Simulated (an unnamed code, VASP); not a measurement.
## Two plane-wave programs on InSbTe3

File INCAR:

```
ALGO = Normal
EDIFF = 1E-6
ENCUT = 520
GGA = PE
ISIF = 2
ISMEAR = 0
LASPH = True
LCHARG = False
LREAL = False
LWAVE = False
NBANDS = 26
NELM = 60
PREC = Accurate
SIGMA = 0.1
```

File KPOINTS:

```
k-points
0
Gamma
  3 3 4
```

The input POSCAR:

```
InSbTe3
1.0
    5.7825333600      0.0000000000      0.0000000000
   -2.8912666800      5.0078207900      0.0000000000
    0.0000000000      0.0000000000      5.9111676300
In Sb Te
1 1 3
Direct
    0.0000000000      0.0000000000      0.5000000000
    0.0000000000      0.0000000000      0.0000000000
    0.5000000000      0.0000000000      0.5000000000
    0.0000000000      0.5000000000      0.5000000000
    0.5000000000      0.5000000000      0.5000000000
```

Input for the unnamed code:

```yaml
crystal:
  lattice:
    - [5.78253336, 0.0, 0.0]
    - [-2.89126668, 5.00782079, 0.0]
    - [0.0, 0.0, 5.91116763]
  atoms:
    - { symbol: In, position: [0.0, 0.0, 0.5] }
    - { symbol: Sb, position: [0.0, 0.0, 0.0] }
    - { symbol: Te, position: [0.5, 0.0, 0.5] }
    - { symbol: Te, position: [0.0, 0.5, 0.5] }
    - { symbol: Te, position: [0.5, 0.5, 0.5] }
basis:
  ecutwfc: 420
kpoints:
  mp_grid: { grid: [3, 3, 4] }
hamiltonian:
  xc: pbe
scf:
  occupations: { method: gaussian, width: 0.1 }
  lower_state_search: "off"
output:
  forces: true
  stress: true
  eigenvalues: true
```

Alike in both runs: task single point; functional PBE; k mesh 3 × 3 × 4; occupations gaussian, width 0.1 eV; no spin polarisation.

|  | VASP | unnamed code |
| --- | --- | --- |
| version | VASP 6.6.1 | unnamed code |
| potentials or method | VASP PAW PBE potentials, release 64 (In_d, Sb, Te) | scalar-relativistic, plane waves, PAW |
| plane-wave cutoff (eV) | 520 | 420 |
| valence electrons in the cell | 36 | 76 |

```csv
,VASP,unnamed code,unnamed code less VASP
gap on the k mesh at the Fermi level (eV),none,none,-
pressure (GPa),13.2,13.2,+0.02
"traceless stress, the component that is largest in VASP (GPa)",-15.91,-15.91,0.000
```

A gap of «none» marks a metal or a gap that the smearing closes. VASP's potentials hold 36 valence electrons a cell and the unnamed code's 76, so a difference there can come from the potentials and not from the codes.

The k mesh is coarse, so the values compare programs but aren't converged. Spin-orbit coupling is off throughout.

Run times:

- unnamed code: 11 s of wall time on 1 thread of an Intel Xeon at 2.5 GHz (Skylake/Cascade Lake), started by `dft run input.yaml --threads 1 --pin off --max-ram 2560MiB --backend cpu --events-out ev --progress --plain --runs-dir out`.

Each time is that of a single run on a shared host, so it is rough. A run may also have computed things that aren't shown. The unnamed code was a development build.
